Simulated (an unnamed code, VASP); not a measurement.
**One calculation of SnH, two programs**

```xyz
4
Lattice="3.7181 0.0000 0.0000 0.0000 3.7181 0.0000 0.0000 0.0000 4.7727" Properties=species:S:1:pos:R:3 pbc="T T T"
Sn    0.0000    1.8590    1.3080
Sn    1.8590    0.0000    3.4647
H     0.0000    0.0000    0.0000
H     1.8590    1.8590    0.0000
```

Alike in both runs: functional PBE; k mesh 4 × 4 × 4; occupations gaussian, width 0.1 eV; no spin polarisation.

The unnamed code relaxed the structure, and its values are those at the end. VASP's run is a single point on that final structure, the one shown.

```csv
,VASP,unnamed code
version,VASP 6.6.1,unnamed code
potentials or method,"VASP PAW PBE potentials, release 64 (Sn_d, H)","scalar-relativistic, plane waves, PAW"
plane-wave cutoff (eV),520,420
valence electrons in the cell,30,30
```

|  | VASP | unnamed code | unnamed code less VASP |
| --- | --- | --- | --- |
| gap on the k mesh at the Fermi level (eV) | none | none | - |
| pressure (GPa) | -0.1 | 0.0 | +0.09 |
| rms of the force components (eV/Å) | 0.004 | 0.003 | -0.0010 |

A gap of «none» marks a metal or a gap that the smearing closes. With one functional, cell and mesh, what is left measures potentials, basis and numerics.

The k mesh is coarse, so the values compare programs but aren't converged.

Time and hardware:

|  | unnamed code | VASP |
| --- | --- | --- |
| wall time | 4.3 s | not given |
| run on | 1 thread | 1 core |
| processor | Intel Xeon 6975P-C (Granite Rapids) | AMD EPYC 9R45 (Zen 5) |
| launch command | `dft run input.yaml --threads 1 --pin off --max-ram 2560MiB --backend cpu --events-out ev --progress --plain --runs-dir out` | `mpirun -np 1 vasp_std > vasp.out` |

Each run was timed once on a host shared with other jobs, which can slow it. The unnamed code's time covers its whole relaxation, of 5 steps. The unnamed code was a development build.
